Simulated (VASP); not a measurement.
# TiTe (Pm-3m) in VASP: a series of runs

TiTe is run at these levels: PBE-based screened hybrid with 25 % exact exchange; tasks: single point, relaxation of cell and atoms.

All numbers are computed with VASP 6.6.1; they aren't measurements. Logs are shortened: lines on timing, memory, paths and dates and some standing lists are left out, and cuts for length are marked.

## 1. The cell of the first run

Symmetry: Pm-3m, No. 221, cubic system. Conventional cell: a = 3.399 Å, b = 3.399 Å, c = 3.399 Å, α = 90.00°, β = 90.00°, γ = 90.00°. Ti (site symmetry m-3m) has 8 Te at 2.94 Å and 6 Ti at 3.40 Å within 3.9 Å. Te (site symmetry m-3m) has 8 Ti at 2.94 Å and 6 Te at 3.40 Å within 3.9 Å.

## 2. Single point, PBE-based screened hybrid with 25 % exact exchange

POSCAR reads:

```
TiTe
1.0
    3.3987159155      0.0000000000      0.0000000000
    0.0000000000      3.3987159155      0.0000000000
    0.0000000000      0.0000000000      3.3987159155
Ti Te
1 1
Direct
    0.0000000000      0.0000000000      0.0000000000
    0.5000000000      0.5000000000      0.5000000000
```

INCAR.step1 reads:

```
  PREC = Accurate
  ENCUT = 520
  EDIFF = 1E-5
  ISMEAR = -1
  SIGMA = 0.05
  LREAL = F
  LASPH = T
  NELM = 60
  ALGO = Normal
  ISIF = 2
  LWAVE = T
  NBANDS = 16
  GGA = PE
```

INCAR.step2 reads:

```
  PREC = Accurate
  ENCUT = 520
  EDIFF = 1E-7
  ISMEAR = -1
  SIGMA = 0.05
  LREAL = F
  LASPH = T
  NELM = 60
  ALGO = Normal
  ISIF = 2
  LWAVE = F
  LCHARG = T
  GGA = PE
  LHFCALC = T
  AEXX = 0.25
  HFSCREEN = 0.3
  PRECFOCK = Normal
  LELF = T
  LVHAR = T
  NBANDS = 16
  ISTART = 1
```

KPOINTS reads:

```
regular mesh
0
Gamma
  4 4 4
```

Potentials or basis: VASP PAW PBE potentials, release 64 (Ti_sv, Te).

The run is started by

```
$ cat potpaw_PBE.64/Ti_sv/POTCAR potpaw_PBE.64/Te/POTCAR > POTCAR
$ cp INCAR.step1 INCAR
$ mpirun -np 1 vasp_std > vasp.out
$ cp INCAR.step2 INCAR
$ mpirun -np 1 vasp_std > vasp.out
```

OUTCAR:

```text
PREC = Accurate
   ENCUT = 520
   EDIFF = 1E-7
   ISMEAR = -1
   LREAL = F
   LASPH = T
   NELM = 60
   ISIF = 2
   GGA = PE
   LHFCALC = T
   AEXX = 0.25
   HFSCREEN = 0.3
   PRECFOCK = Normal
   ISTART = 1

 ion  position               nearest neighbor table
   1  0.000  0.000  0.000-   2 2.94   2 2.94   2 2.94   2 2.94   2 2.94   2 2.94   2 2.94   2 2.94

   2  0.500  0.500  0.500-   1 2.94   1 2.94   1 2.94   1 2.94   1 2.94   1 2.94   1 2.94   1 2.94

  LATTYP: Found a simple cubic cell.
 ALAT       =     3.3987159155

  Lattice vectors:

 A1 = (   3.3987159155,   0.0000000000,   0.0000000000)
 A2 = (   0.0000000000,   3.3987159155,   0.0000000000)
 A3 = (   0.0000000000,   0.0000000000,   3.3987159155)

Analysis of symmetry for initial positions (statically):
=====================================================================
 Subroutine PRICEL returns:
 Original cell was already a primitive cell.

 Routine SETGRP: Setting up the symmetry group for a
 simple cubic supercell.

 Subroutine GETGRP returns: Found 48 space group operations
 (whereof 48 operations were pure point group operations)
 out of a pool of 48 trial point group operations.

The static configuration has the point symmetry O_h .

Analysis of symmetry for dynamics (positions and initial velocities):
=====================================================================
 Subroutine PRICEL returns:
 Original cell was already a primitive cell.

 Routine SETGRP: Setting up the symmetry group for a
 simple cubic supercell.

 Subroutine GETGRP returns: Found 48 space group operations
 (whereof 48 operations were pure point group operations)
 out of a pool of 48 trial point group operations.

The dynamic configuration has the point symmetry O_h .

 Subroutine INISYM returns: Found 48 space group operations
 (whereof 48 operations are pure point group operations),
 and found     1 'primitive' translations

----------------------------------------------------------------------------------------

                                     Primitive cell

  volume of cell :      39.2595

  direct lattice vectors                    reciprocal lattice vectors
     3.398715915  0.000000000  0.000000000     0.294228769  0.000000000  0.000000000
     0.000000000  3.398715915  0.000000000     0.000000000  0.294228769  0.000000000
     0.000000000  0.000000000  3.398715915     0.000000000  0.000000000  0.294228769

  length of vectors
     3.398715915  3.398715915  3.398715915     0.294228769  0.294228769  0.294228769

  position of ions in fractional coordinates (direct lattice)
     0.000000000  0.000000000  0.000000000
     0.500000000  0.500000000  0.500000000

  ion indices of the primitive-cell ions
   primitive index   ion index
                 1           1
                 2           2

----------------------------------------------------------------------------------------

 KPOINTS: regular mesh

Automatic generation of k-mesh.
 Grid dimensions read from file:
 generate k-points for:    4    4    4

 Generating k-lattice:

  Cartesian coordinates                     Fractional coordinates (reciprocal lattice)
     0.073557192  0.000000000  0.000000000     0.250000000  0.000000000  0.000000000
     0.000000000  0.073557192  0.000000000     0.000000000  0.250000000  0.000000000
     0.000000000  0.000000000  0.073557192     0.000000000  0.000000000  0.250000000

  Length of vectors
     0.073557192  0.073557192  0.073557192

  Shift w.r.t. Gamma in fractional coordinates (k-lattice)
     0.000000000  0.000000000  0.000000000

 Subroutine IBZKPT returns following result:
 ===========================================

 Found     10 irreducible k-points:

 Following reciprocal coordinates:
            Coordinates               Weight
  0.000000  0.000000  0.000000      1.000000
  0.250000  0.000000  0.000000      6.000000
  0.500000  0.000000  0.000000      3.000000
  0.250000  0.250000  0.000000     12.000000
  0.500000  0.250000  0.000000     12.000000
  0.500000  0.500000  0.000000      3.000000
  0.250000  0.250000  0.250000      8.000000
  0.500000  0.250000  0.250000     12.000000
  0.500000  0.500000  0.250000      6.000000
  0.500000  0.500000  0.500000      1.000000
   k-points           NKPTS =     10   k-points in BZ     NKDIM =     64   number of bands    NBANDS=     16
   number of dos      NEDOS =    301   number of ions     NIONS =      2
   total plane-waves  NPLWV =  21952
   dimension x,y,z NGX =    28 NGY =   28 NGZ =   28
   dimension x,y,z NGXF=    56 NGYF=   56 NGZF=   56
   ions per type =               1   1
   NGX,Y,Z   is equivalent  to a cutoff of  13.70, 13.70, 13.70 a.u.
   NGXF,Y,Z  is equivalent  to a cutoff of  27.39, 27.39, 27.39 a.u.
 SYSTEM =  unknown system
   PREC   = accura    normal or accurate (medium, high low for compatibility)
   ISTART =      1    job   : 0-new  1-cont  2-samecut
   ICHARG =      0    charge: 1-file 2-atom 10-const
   ISPIN  =      1    spin polarized calculation?
   LNONCOLLINEAR =      F non collinear calculations
   LSORBIT =      F    spin-orbit coupling
   LASPH  =      T    aspherical Exc in radial PAW
   ENCUT  =  520.0 eV  38.22 Ry    6.18 a.u.   6.32  6.32  6.32*2*pi/ulx,y,z
   NELM   =     60;   NELMIN=  2; NELMDL=  0     # of ELM steps
   EDIFF  = 0.1E-06   stopping-criterion for ELM
   LREAL  =      F    real-space projection
   EDIFFG = 0.1E-05   stopping-criterion for IOM
   NSW    =      0    number of steps for IOM
   IBRION =     -1    ionic relax: 0-MD 1-quasi-New 2-CG
   NFREE  =      0    steps in history (QN), initial steepest desc. (CG)
   ISIF   =      2    stress and relaxation
   ISYM   =      3    0-nonsym 1-usesym 2-fastsym
   POTIM  = 0.5000    time-step for ionic-motion
   TEBEG  =    0.0;   TEEND  =   0.0 temperature during run
   PSTRESS=    0.0 pullay stress
   NELECT =      18.0000    total number of electrons
   NUPDOWN=      -1.0000    fix difference up-down
   EMIN   =  10.00;   EMAX   =-10.00  energy-range for DOS
   EFERMI =   0.00;   METHOD = LEGACY
   ISMEAR =    -1;   SIGMA  =   0.05  broadening in eV -4-tet -1-fermi 0-gaus
   EFERMI_NEDOS =   21; number of points for ismear=-14 and -15
   IALGO  =     38    algorithm
   IMIX   =      1    mixing-type and parameters
     AMIX     =   0.40;   BMIX     =  1.00
     AMIX_MAG =   1.60;   BMIX_MAG =  1.00
  volume/ion in A,a.u.               =      19.63       132.47
  Fermi-wavevector in a.u.,A,eV,Ry     =   1.262363  2.385519 21.681692  1.593559
  Thomas-Fermi vector in A             =   2.395775
   LORBIT       =      0    0 simple, 1 ext, 2 COOP (PROOUT), +10 PAW based schemes
   GGA     = PE    functional components
   LHFCALC =     T    Hartree Fock is set to
   PRECFOCK=normal    Normal, Fast or Accurate (Low or Medium for compatibility)
   ENCUT4O =  -1.0   cutoff for four orbital integrals eV
   NKREDX  =     1    reduce k-point grid by
   NKREDY  =     1    reduce k-point grid by
   NKREDZ  =     1    reduce k-point grid by
   AEXX    =    0.2500 exact exchange contribution
   HFSCREEN=    0.3000 screening length (either q_TF or 0.3 A-1)
   HFSCREENC=   0.3000 screening length for correlation (either q_TF or 0.3 A-1)
   ENCUTFOCK=  -1.0 apply spherical cutoff to Coloumb kernel
   IVDW    =     0    specifies the selected vdW correction
   LEPSILON=     F    determine dielectric tensor
   LRPA    =     F    only Hartree local field effects (RPA)
 non-spin polarized calculation
  energy-cutoff  :      520.00
  volume of cell :       39.26
 maximum number of plane-waves:      1074
 NGX is ok and might be reduce to    28
  NGX = 20; NGY = 20; NGZ = 20

 number of electron      18.0000010 magnetization

 Free energy of the ion-electron system (eV)
  ---------------------------------------------------
  ext. energy  EPLUGINS =         0.00000000
  ---------------------------------------------------
  free energy    TOTEN  =       -13.86671485 eV

  energy without entropy =      -13.84611544  energy(sigma->0) =      -13.85641514

 E-fermi :  10.6900     XC(G=0):  -9.4995

 val. band max:       10.6607675166   @ k =   0.2500   0.2500   0.2500
 cond. band min:      10.8272423689   @ k =   0.5000   0.2500   0.2500
 fundamental gap:      0.1664748523
 Fermi energy:        10.6900096013

 k-point     1 :       0.0000    0.0000    0.0000
  band No.  band energies     occupation
      1     -51.2634      2.00000
      2     -25.8885      2.00000
      3     -25.8885      2.00000
      4     -25.8885      2.00000
      5      -4.9513      2.00000
      6       8.7786      2.00000
[... 8 lines left out ...]
     15      18.3011      0.00000
     16      18.3011      0.00000

 k-point     2 :       0.2500    0.0000    0.0000
  band No.  band energies     occupation
      1     -51.2597      2.00000
      2     -25.9443      2.00000
      3     -25.8824      2.00000
      4     -25.8824      2.00000
      5      -4.2269      2.00000
      6       4.8624      2.00000
[... 8 lines left out ...]
     15      17.2642      0.00000
     16      21.2714      0.00000

 k-point     3 :       0.5000    0.0000    0.0000
  band No.  band energies     occupation
      1     -51.2560      2.00000
      2     -25.9994      2.00000
      3     -25.8762      2.00000
      4     -25.8762      2.00000
      5      -3.1403      2.00000
      6       2.2075      2.00000
[... 8 lines left out ...]
     15      16.2493      0.00000
     16      18.3897      0.00000

 k-point     4 :       0.2500    0.2500    0.0000
  band No.  band energies     occupation
      1     -51.2558      2.00000
      2     -25.9384      2.00000
      3     -25.9373      2.00000
      4     -25.8776      2.00000
      5      -3.5852      2.00000
      6       5.2671      2.00000
[... 8 lines left out ...]
     15      18.0419      0.00000
     16      21.0693      0.00000
[... 58 lines left out ...]
 k-point     8 :       0.5000    0.2500    0.2500
  band No.  band energies     occupation
      1     -51.2482      2.00000
      2     -25.9854      2.00000
      3     -25.9276      2.00000
      4     -25.9235      2.00000
      5      -2.1000      2.00000
      6       3.6452      2.00000
[... 8 lines left out ...]
     15      16.1370      0.00000
     16      18.1953      0.00000

 k-point     9 :       0.5000    0.5000    0.2500
  band No.  band energies     occupation
      1     -51.2443      2.00000
      2     -25.9779      2.00000
      3     -25.9779      2.00000
      4     -25.9197      2.00000
      5      -1.3001      2.00000
      6       4.3973      2.00000
[... 8 lines left out ...]
     15      17.0652      0.00000
     16      17.0652      0.00000

 k-point    10 :       0.5000    0.5000    0.5000
  band No.  band energies     occupation
      1     -51.2406      2.00000
      2     -25.9700      2.00000
      3     -25.9700      2.00000
      4     -25.9700      2.00000
      5      -0.1400      2.00000
      6       4.4665      2.00000
[... 8 lines left out ...]
     15      15.0646      0.00000
     16      15.0646      0.00000

------------------------ aborting loop because EDIFF is reached ----------------------------------------

  FORCE on cell =-STRESS in cart. coord.  units (eV):
  Direction    XX          YY          ZZ          XY          YZ          ZX
  --------------------------------------------------------------------------------------
  -------------------------------------------------------------------------------------
  Total       -0.0745053     -0.0745053     -0.0745053      0.0000000      0.0000000      0.0000000
  in kB       -3.0405552     -3.0405552     -3.0405552      0.0000000      0.0000000      0.0000000
  external PRESSURE =      -3.0405552 kB  Pullay stress =       0.0000000 kB

 VOLUME and BASIS-vectors are now :
 -----------------------------------------------------------------------------
  energy-cutoff  :      520.00
  volume of cell :       39.26
      direct lattice vectors                 reciprocal lattice vectors
     3.398715915  0.000000000  0.000000000     0.294228769  0.000000000  0.000000000
     0.000000000  3.398715915  0.000000000     0.000000000  0.294228769  0.000000000
     0.000000000  0.000000000  3.398715915     0.000000000  0.000000000  0.294228769

 POSITION                                       TOTAL-FORCE (eV/Angst)
 -----------------------------------------------------------------------------------
      0.00000      0.00000      0.00000         0.000000      0.000000      0.000000
      1.69936      1.69936      1.69936         0.000000      0.000000      0.000000
 -----------------------------------------------------------------------------------
    total drift:                               -0.000002     -0.000001     -0.000001

  FREE ENERGIE OF THE ION-ELECTRON SYSTEM (eV)
  ---------------------------------------------------
  free  energy   TOTEN  =       -13.8667148458 eV

  energy  without entropy=      -13.8461154422  energy(sigma->0) =      -13.85641514
```

Wall time 11 min (1 thread of Intel Xeon Platinum 8259CL at 2.50GHz (Skylake/Cascade Lake), shared host); peak memory 0.27 GiB.

What came out:

- Free energy: -13.8667 eV
- Pressure: -0.3 GPa
- Band gap on the k mesh: zero (bands 9 and 10 overlap by 2.83 eV)

Levels at points of the mesh, in eV from the Fermi level:
| k point | band 5 | band 6 | band 7 | band 8 | band 9 | band 10 | band 11 | band 12 | band 13 | band 14 |
| --- | --- | --- | --- | --- | --- | --- | --- | --- | --- | --- |
| (0.00, 0.00, 0.00) | -15.64 | -1.91 | -1.91 | -1.30 | -1.30 | -1.30 | 1.77 | 1.77 | 1.77 | 3.89 |
| (0.50, 0.00, 0.00) | -13.83 | -8.48 | -2.10 | -2.10 | -1.21 | 1.91 | 2.08 | 4.70 | 4.70 | 5.53 |
| (0.50, 0.50, 0.00) | -12.71 | -6.37 | -6.37 | -2.29 | 0.70 | 0.70 | 1.16 | 1.92 | 2.17 | 3.48 |
| (0.50, 0.50, 0.50) | -10.83 | -6.22 | -6.22 | -6.22 | 1.54 | 1.54 | 1.54 | 2.20 | 2.20 | 4.37 |

Caveat: the k points lie up to 0.46 Å⁻¹ apart, too coarse for converged energies and pressures of a metal; the PAW data sets were made with another functional, which shifts forces and pressure a little; spin-orbit coupling is left out, which moves the levels of the heavy elements.

## 3. Relaxation of cell and atoms, PBE-based screened hybrid with 25 % exact exchange

This run uses another cell than the first one, of 23.94 Å³/atom.

POSCAR reads:

```
TiTe
1.0
    3.6310931200      0.0000000000      0.0000000000
    0.0000000000      3.6310931200      0.0000000000
    0.0000000000      0.0000000000      3.6310931200
Ti Te
1 1
Direct
    0.0000000000      0.0000000000      0.0000000000
    0.5000000000      0.5000000000      0.5000000000
```

INCAR.step1 reads:

```
ALGO     = Normal         # electronic algorithm
EDIFF    = 1E-5           # SCF threshold, eV
ENCUT    = 600            # plane-wave cutoff, eV
GGA      = PE             # functional
ISMEAR   = -1             # smearing method
LASPH    = T              # aspherical terms in the spheres
LCHARG   = F              # write CHGCAR
LREAL    = F              # projectors in reciprocal space
LWAVE    = T              # write WAVECAR
NBANDS   = 16             # bands
NELM     = 100            # most SCF steps
PREC     = Accurate       # precision mode
SIGMA    = 0.05           # smearing width, eV
```

INCAR.step2 reads:

```
AEXX     = 0.25           # exact-exchange fraction
ALGO     = Normal         # electronic algorithm
EDIFF    = 1E-6           # SCF threshold, eV
EDIFFG   = -0.01          # ionic threshold
ENCUT    = 600            # plane-wave cutoff, eV
GGA      = PE             # functional
HFSCREEN = 0.3            # screening, 1/A
IBRION   = 2              # ionic algorithm
ISIF     = 3              # what is computed and relaxed
ISMEAR   = -1             # smearing method
ISTART   = 1            
LASPH    = T              # aspherical terms in the spheres
LCHARG   = F              # write CHGCAR
LHFCALC  = T              # exact exchange
LREAL    = F              # projectors in reciprocal space
LWAVE    = F              # write WAVECAR
NELM     = 100            # most SCF steps
NSW      = 60             # ionic steps
PREC     = Accurate       # precision mode
PRECFOCK = Normal       
SIGMA    = 0.05           # smearing width, eV
```

KPOINTS reads:

```
k-points
0
Gamma
  4 4 4
```

Potentials or basis: VASP PAW PBE potentials, release 64 (Ti_sv, Te).

The run is started by

```
$ cat potpaw_PBE.64/Ti_sv/POTCAR potpaw_PBE.64/Te/POTCAR > POTCAR
$ cp INCAR.step1 INCAR
$ mpirun -np 1 vasp_std > vasp.out
$ cp INCAR.step2 INCAR
$ mpirun -np 1 vasp_std > vasp.out
```

Wall time 51 min (1 thread of Intel Xeon Platinum 8259CL at 2.50GHz (Skylake/Cascade Lake), shared host); peak memory 0.29 GiB.

It converged, with:

```yaml
Free_energy: -13.8702 eV
Relaxed_volume: 19.60 Å³/atom
Relaxed_cell: a = 3.397 Å, b = 3.397 Å, c = 3.397 Å, α = 90.00°, β = 90.00°, γ = 90.00°
Space_group_after_relaxing_to_0.1_Å: Pm-3m (No. 221)
Energy_gained_by_relaxing: 218.7 meV/atom
Ionic_steps: 3
Pressure_after_relaxing: 0.0 GPa
Band_gap_on_the_k_mesh: zero (bands 9 and 10 overlap by 2.83 eV)
```

The path:
```tsv
step	energy change (eV)	largest force (eV/Å)	pressure (GPa)	volume (Å³)
1	0.0000	0.0000	-13.23	47.88
2	-0.2983	0.0000	13.12	35.44
3	-0.4374	0.0000	-0.03	39.20
```

Final structure:
```
CELL_PARAMETERS angstrom
3.39707 0.00000 0.00000
0.00000 3.39707 0.00000
0.00000 0.00000 3.39707
ATOMIC_POSITIONS crystal
Ti 0.00000 0.00000 0.00000
Te 0.50000 0.50000 0.50000
```

Levels at points of the mesh, in eV from the Fermi level:
```tsv
k point	band 5	band 6	band 7	band 8	band 9	band 10	band 11	band 12	band 13
(0.00, 0.00, 0.00)	-15.65	-1.91	-1.91	-1.30	-1.30	-1.30	1.77	1.77	1.77
(0.50, 0.00, 0.00)	-13.84	-8.49	-2.10	-2.10	-1.22	1.92	2.09	4.71	4.71
(0.50, 0.50, 0.00)	-12.71	-6.37	-6.37	-2.29	0.70	0.70	1.16	1.92	2.18
(0.50, 0.50, 0.50)	-10.83	-6.23	-6.23	-6.23	1.54	1.54	1.54	2.20	2.20
```

Caveat: the k points lie up to 0.46 Å⁻¹ apart in the final cell, too coarse for converged energies and pressures of a metal; the volume moved by over 15 % at a fixed basis, so the end points are rough; the PAW data sets were made with another functional, which shifts forces and pressure a little; spin-orbit coupling is left out, which moves the levels of the heavy elements.
